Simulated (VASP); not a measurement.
# I (Fd-3m) in VASP: notebook

Runs on I. Level: LDA. Tasks: electric field gradients.

Program: VASP 6.6.1. These are calculated values, not measurements. Logs are shortened: lines on timing, memory, paths and dates and some standing lists are left out, and cuts for length are marked.

## Step 1: The cell of the first run

The structure is cubic, space group Fd-3m (No. 227). The conventional cell has a = 6.980 Å, b = 6.980 Å, c = 6.980 Å, α = 90.00°, β = 90.00°, γ = 90.00°. I (site symmetry -43m) has 4 I at 3.02 Å within 4.0 Å.

## Step 2: Electric field gradients, LDA

File INCAR:

```
PREC = Accurate
ENCUT = 520
EDIFF = 1E-8
ISMEAR = -1
SIGMA = 0.05
LREAL = False
LASPH = True
NELM = 80
ALGO = Normal
ISIF = 2
LWAVE = False
LCHARG = False
LEFG = True
NBANDS = 14
```

File KPOINTS:

```
Automatic mesh
0
Gamma
  8 8 8
```

File POSCAR:

```
I
1.0
    0.0000000000      3.4897660234      3.4897660234
    3.4897660234      0.0000000000      3.4897660234
    3.4897660234      3.4897660234      0.0000000000
I
2
Direct
   -0.1250000000     -0.1250000000     -0.1250000000
    0.1250000000      0.1250000000      0.1250000000
```

Potentials or basis: VASP PAW LDA potentials, release 64 (I).

Launch:

```sh
$ cat potpaw_LDA.64/I/POTCAR > POTCAR
$ mpirun -np 1 vasp_std > vasp.out
```

OUTCAR:

```text
PREC = Accurate
   ENCUT = 520
   EDIFF = 1E-8
   ISMEAR = -1
   LREAL = False
   LASPH = True
   NELM = 80
   ISIF = 2

 ion  position               nearest neighbor table
   1  0.875  0.875  0.875-   2 3.02   2 3.02   2 3.02   2 3.02
   2  0.125  0.125  0.125-   1 3.02   1 3.02   1 3.02   1 3.02

  LATTYP: Found a face centered cubic cell.
 ALAT       =     6.9795320468

  Lattice vectors:

 A1 = (   0.0000000000,   3.4897660234,   3.4897660234)
 A2 = (   3.4897660234,   0.0000000000,   3.4897660234)
 A3 = (   3.4897660234,   3.4897660234,   0.0000000000)

Analysis of symmetry for initial positions (statically):
=====================================================================
 Subroutine PRICEL returns:
 Original cell was already a primitive cell.

 Routine SETGRP: Setting up the symmetry group for a
 face centered cubic supercell.

 Subroutine GETGRP returns: Found 48 space group operations
 (whereof 12 operations were pure point group operations)
 out of a pool of 48 trial point group operations.

The static configuration has the point symmetry D_3d.
 The point group associated with its full space group is O_h .

Analysis of symmetry for dynamics (positions and initial velocities):
=====================================================================
 Subroutine PRICEL returns:
 Original cell was already a primitive cell.

 Routine SETGRP: Setting up the symmetry group for a
 face centered cubic supercell.

 Subroutine GETGRP returns: Found 48 space group operations
 (whereof 12 operations were pure point group operations)
 out of a pool of 48 trial point group operations.

The dynamic configuration has the point symmetry D_3d.
 The point group associated with its full space group is O_h .

 Subroutine INISYM returns: Found 48 space group operations
 (whereof 12 operations are pure point group operations),
 and found     1 'primitive' translations

----------------------------------------------------------------------------------------

                                     Primitive cell

  volume of cell :      85.0000

  direct lattice vectors                    reciprocal lattice vectors
     0.000000000  3.489766023  3.489766023    -0.143276081  0.143276081  0.143276081
     3.489766023  0.000000000  3.489766023     0.143276081 -0.143276081  0.143276081
     3.489766023  3.489766023  0.000000000     0.143276081  0.143276081 -0.143276081
[... 131 lines left out ...]

 E-fermi :   3.5795     XC(G=0):  -8.1759

 val. band max:        3.5187676883   @ k =   0.3750   0.2500   0.0000
 cond. band min:       3.5814980147   @ k =  -0.2500   0.2500   0.0000
 fundamental gap:      0.0627303264
 Fermi energy:         3.5795440279

 k-point     1 :       0.0000    0.0000    0.0000
  band No.  band energies     occupation
      1     -11.4015      2.00000
      2      -7.4538      2.00000
      3      -0.4958      2.00000
      4      -0.4958      2.00000
      5      -0.4958      2.00000
      6       1.9555      2.00000
      7       1.9555      2.00000
      8       1.9555      2.00000
      9       6.9994      0.00000
     10       9.5511      0.00000
     11       9.5511      0.00000
     12      11.1490      0.00000
     13      11.1490      0.00000
     14      11.1490      0.00000
[... 377 lines left out ...]
      1     -10.4060      2.00000
      2      -9.1292      2.00000
      3      -1.8130      2.00000
      4      -1.3139      2.00000
      5       0.2811      2.00000
      6       2.3753      2.00000
      7       3.3659      1.97249
      8       3.8486      0.00916
      9       8.1141      0.00000
     10       8.8441      0.00000
     11       9.9134      0.00000
     12      10.8009      0.00000
     13      12.0714      0.00000
     14      13.0289      0.00000

 [... further k-points ...]
[... 5 lines left out ...]
  --------------------------------------------------------------------------------------
  -------------------------------------------------------------------------------------
  Total        3.4355676      3.4355676      3.4355676      0.0000000     -0.0000000     -0.0000000
  in kB       64.7575123     64.7575123     64.7575123      0.0000000     -0.0000000     -0.0000000
  external PRESSURE =      64.7575123 kB  Pullay stress =       0.0000000 kB

 VOLUME and BASIS-vectors are now :
 -----------------------------------------------------------------------------
  energy-cutoff  :      520.00
  volume of cell :       85.00
      direct lattice vectors                 reciprocal lattice vectors
     0.000000000  3.489766023  3.489766023    -0.143276081  0.143276081  0.143276081
     3.489766023  0.000000000  3.489766023     0.143276081 -0.143276081  0.143276081
     3.489766023  3.489766023  0.000000000     0.143276081  0.143276081 -0.143276081

 POSITION                                       TOTAL-FORCE (eV/Angst)
 -----------------------------------------------------------------------------------
      6.10709      6.10709      6.10709         0.000000      0.000000      0.000000
      0.87244      0.87244      0.87244        -0.000000     -0.000000     -0.000000
 -----------------------------------------------------------------------------------
    total drift:                                0.000000      0.000000     -0.000000

  FREE ENERGIE OF THE ION-ELECTRON SYSTEM (eV)
  ---------------------------------------------------
  free  energy   TOTEN  =        -2.4080794022 eV

  energy  without entropy=       -2.3852349118  energy(sigma->0) =       -2.39665716

 Electric field gradients (V/A^2)
---------------------------------------------------------------------
 ion       V_xx      V_yy      V_zz      V_xy      V_xz      V_yz
---------------------------------------------------------------------
   1      -0.000     0.000     0.000     0.000     0.000     0.000
   2      -0.000     0.000     0.000     0.000     0.000     0.000
---------------------------------------------------------------------

 Electric field gradients after diagonalization (V/A^2)
 (convention: |V_zz| > |V_xx| > |V_yy|)
----------------------------------------------------------------------
 ion       V_xx      V_yy      V_zz     asymmetry (V_yy - V_xx)/ V_zz
----------------------------------------------------------------------
   1      -0.000    -0.000     0.000       0.000
   2      -0.000    -0.000     0.000       0.000
----------------------------------------------------------------------

           NMR quadrupolar parameters

 Cq : quadrupolar parameter    Cq=e*Q*V_zz/h
 eta: asymmetry parameters     (V_yy - V_xx)/ V_zz
 Q  : nuclear electric quadrupole moment in mb (millibarn)
----------------------------------------------------------------------
 ion       Cq(MHz)       eta       Q (mb)
----------------------------------------------------------------------
   1       0.000       0.000       1.000
   2       0.000       0.000       1.000
----------------------------------------------------------------------
```

Wall time 20 s (1 thread of Intel Xeon 8481C, shared host); peak memory 0.2 GiB.

What came out:

```yaml
Free_energy: -2.4081 eV
Pressure: 6.5 GPa
Band_gap_on_the_k_mesh: zero (bands 7 and 8 overlap by 2.36 eV)
Largest_electric_field_gradient_by_atom: under 0.05 V/Å² on every atom
```

Levels at points of the mesh, in eV from the Fermi level:
| k point | band 3 | band 4 | band 5 | band 6 | band 7 | band 8 | band 9 | band 10 | band 11 | band 12 |
| --- | --- | --- | --- | --- | --- | --- | --- | --- | --- | --- |
| (0.00, 0.00, 0.00) | -4.08 | -4.08 | -4.08 | -1.62 | -1.62 | -1.62 | 3.42 | 5.97 | 5.97 | 7.57 |
| (0.50, 0.00, 0.00) | -4.63 | -4.63 | -4.51 | -0.72 | -0.72 | 0.25 | 5.38 | 5.48 | 6.22 | 6.22 |
| (0.50, 0.50, 0.00) | -5.23 | -5.23 | -2.64 | -2.64 | 0.74 | 0.74 | 4.81 | 4.81 | 7.60 | 7.60 |

Caveat: the cell stands under pressure; spin-orbit coupling is left out, which moves the levels of the heavy elements.

## Step 3: Electric field gradients, LDA

File INCAR:

```
PREC = Accurate
ENCUT = 520
EDIFF = 1E-8
ISMEAR = -1
SIGMA = 0.05
LREAL = F
LASPH = T
NELM = 80
ALGO = Normal
ISIF = 2
LWAVE = F
LCHARG = F
GGA = CA
LEFG = T
NBANDS = 14
```

KPOINTS is that of step 2.

POSCAR is that of step 2.

Potentials or basis: VASP PAW LDA potentials, release 64 (I).

Launch:

```sh
$ cat potpaw_LDA.64/I/POTCAR > POTCAR
$ mpirun -np 1 vasp_std > vasp.out
```

OUTCAR:

```text
PREC = Accurate
   ENCUT = 520
   EDIFF = 1E-8
   ISMEAR = -1
   LREAL = F
   LASPH = T
   NELM = 80
   ISIF = 2
   GGA = CA

 ion  position               nearest neighbor table
   1  0.875  0.875  0.875-   2 3.02   2 3.02   2 3.02   2 3.02
   2  0.125  0.125  0.125-   1 3.02   1 3.02   1 3.02   1 3.02

  LATTYP: Found a face centered cubic cell.
 ALAT       =     6.9795320468

  Lattice vectors:

 A1 = (   0.0000000000,   3.4897660234,   3.4897660234)
 A2 = (   3.4897660234,   0.0000000000,   3.4897660234)
 A3 = (   3.4897660234,   3.4897660234,   0.0000000000)

Analysis of symmetry for initial positions (statically):
=====================================================================
 Subroutine PRICEL returns:
 Original cell was already a primitive cell.

 Routine SETGRP: Setting up the symmetry group for a
 face centered cubic supercell.

[... 597 lines left out ...]
  energy-cutoff  :      520.00
  volume of cell :       85.00
      direct lattice vectors                 reciprocal lattice vectors
     0.000000000  3.489766023  3.489766023    -0.143276081  0.143276081  0.143276081
     3.489766023  0.000000000  3.489766023     0.143276081 -0.143276081  0.143276081
     3.489766023  3.489766023  0.000000000     0.143276081  0.143276081 -0.143276081

 POSITION                                       TOTAL-FORCE (eV/Angst)
 -----------------------------------------------------------------------------------
      6.10709      6.10709      6.10709         0.000000      0.000000      0.000000
      0.87244      0.87244      0.87244        -0.000000     -0.000000     -0.000000
 -----------------------------------------------------------------------------------
    total drift:                                0.000000      0.000000     -0.000000

  FREE ENERGIE OF THE ION-ELECTRON SYSTEM (eV)
  ---------------------------------------------------
  free  energy   TOTEN  =        -2.4080794022 eV

  energy  without entropy=       -2.3852349118  energy(sigma->0) =       -2.39665716

 Electric field gradients (V/A^2)
---------------------------------------------------------------------
 ion       V_xx      V_yy      V_zz      V_xy      V_xz      V_yz
---------------------------------------------------------------------
   1      -0.000     0.000     0.000     0.000     0.000     0.000
   2      -0.000     0.000     0.000     0.000     0.000     0.000
---------------------------------------------------------------------

 Electric field gradients after diagonalization (V/A^2)
 (convention: |V_zz| > |V_xx| > |V_yy|)
----------------------------------------------------------------------
 ion       V_xx      V_yy      V_zz     asymmetry (V_yy - V_xx)/ V_zz
----------------------------------------------------------------------
   1      -0.000    -0.000     0.000       0.000
   2      -0.000    -0.000     0.000       0.000
----------------------------------------------------------------------

           NMR quadrupolar parameters

 Cq : quadrupolar parameter    Cq=e*Q*V_zz/h
 eta: asymmetry parameters     (V_yy - V_xx)/ V_zz
 Q  : nuclear electric quadrupole moment in mb (millibarn)
----------------------------------------------------------------------
 ion       Cq(MHz)       eta       Q (mb)
----------------------------------------------------------------------
   1       0.000       0.000       1.000
   2       0.000       0.000       1.000
----------------------------------------------------------------------
```

OSZICAR:

```text
N       E                     dE             d eps       ncg     rms          rms(c)
DAV:   1     0.688665787821E+02    0.68867E+02   -0.51655E+03   812   0.801E+02
DAV:   2     0.256400102070E+01   -0.66303E+02   -0.61644E+02  1112   0.124E+02
DAV:   3    -0.230138208003E+01   -0.48654E+01   -0.47955E+01  1040   0.390E+01
DAV:   4    -0.240748961223E+01   -0.10611E+00   -0.10609E+00  1166   0.676E+00
DAV:   5    -0.240838950519E+01   -0.89989E-03   -0.89988E-03  1074   0.593E-01    0.118E+01
DAV:   6    -0.240819059626E+01    0.19891E-03   -0.39615E-04  1194   0.105E-01    0.710E+00
DAV:   7    -0.240807902313E+01    0.11157E-03   -0.95729E-05  1010   0.697E-02    0.437E-02
DAV:   8    -0.240807918668E+01   -0.16355E-06   -0.19150E-06  1068   0.992E-03    0.989E-03
DAV:   9    -0.240807940106E+01   -0.21437E-06   -0.56900E-07  1052   0.456E-03    0.708E-03
DAV:  10    -0.240807940216E+01   -0.11045E-08   -0.13193E-08   792   0.754E-04
   1 F= -.24080794E+01 E0= -.23966572E+01  d E =-.228445E-01
```

stdout:

```text
POSCAR found type information on POSCAR I
 POSCAR found :  1 types and       2 ions
 scaLAPACK will be used
 LDA part: xc-table for (Slater(with rela. corr.)+CA(PZ))
 , standard interpolation
 POSCAR, INCAR and KPOINTS ok, starting setup
 FFT: planning ... GRIDC
 FFT: planning ... GRID_SOFT
 FFT: planning ... GRID
 WAVECAR not read
 entering main loop
ion   1

ion   2
```

Run time: 24 s. Hardware: 1 thread of Intel Xeon 8481C, shared host; peak memory 0.2 GiB.

What came out:

- Free energy: -2.4081 eV
- Pressure: 6.5 GPa
- Band gap on the k mesh: zero (bands 7 and 8 overlap by 2.36 eV)
- Largest electric field gradient by atom: under 0.05 V/Å² on every atom

Levels at points of the mesh, in eV from the Fermi level:
```tsv
k point	band 4	band 5	band 6	band 7	band 8	band 9	band 10	band 11
(0.00, 0.00, 0.00)	-4.08	-4.08	-1.62	-1.62	-1.62	3.42	5.97	5.97
(0.50, 0.00, 0.00)	-4.63	-4.51	-0.72	-0.72	0.25	5.38	5.48	6.22
(0.50, 0.50, 0.00)	-5.23	-2.64	-2.64	0.74	0.74	4.81	4.81	7.60
```

Caveat: the cell stands under pressure; spin-orbit coupling is left out, which moves the levels of the heavy elements.

The gap in the log of VASP goes by the Fermi energy; the results here count the filled bands.